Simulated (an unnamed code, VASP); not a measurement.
# WSe2: VASP beside the unnamed code

```
CELL_PARAMETERS angstrom
3.25013 0.00000 0.00000
-1.62507 2.81470 0.00000
0.00000 0.00000 12.81634
ATOMIC_POSITIONS crystal
W 0.33333 0.66667 0.25000
W 0.66667 0.33333 0.75000
Se 0.33333 0.66667 0.61995
Se 0.66667 0.33333 0.11995
Se 0.33333 0.66667 0.88005
Se 0.66667 0.33333 0.38005
```

Alike in both runs: functional LDA; k mesh 6 × 6 × 2; no spin polarisation.

The unnamed code relaxed the structure, and its values are those at the end. VASP's run is a single point on that final structure, the one shown.

|  | VASP | unnamed code |
| --- | --- | --- |
| version | VASP 6.6.1 | unnamed code |
| potentials or method | VASP PAW LDA potentials, release 64 (W_sv, Se) | PAW with the unnamed code's default frozen-core files, scalar-relativistic |
| plane-wave cutoff (eV) | 520 | 420 |
| occupations | gaussian, width 0.01 eV | fixed |
| valence electrons in the cell | 52 | 92 |

|  | VASP | unnamed code | unnamed code less VASP |
| --- | --- | --- | --- |
| pressure (GPa) | 0.8 | 0.0 | -0.78 |
| rms of the force components (eV/Å) | 0.048 | 0.000 | -0.0479 |

LDA's correlation is that of Perdew and Zunger in VASP and of Perdew and Wang (1992) in the unnamed code. VASP's potentials hold 52 valence electrons a cell and the unnamed code's 92, so a difference there can come from the potentials and not from the codes.

Neither program's run includes spin-orbit coupling.

Run times:

|  | VASP | unnamed code |
| --- | --- | --- |
| wall time | not given | 18 s |
| run on | 1 core | 2 threads |
| processor | Intel Xeon Platinum 8259CL (Skylake/Cascade Lake) | Intel Xeon Platinum 8488C (Sapphire Rapids) |
| launch command | `mpirun -np 1 vasp_std > vasp.out` | `dft run input.yaml --threads 2 --pin off --max-ram 6144MiB --backend cpu --events-out ev --progress --plain --runs-dir out` |

Each time is that of a single run on a shared host, so it is rough. The unnamed code's time covers its whole relaxation, of 6 steps. The unnamed code was a development build.
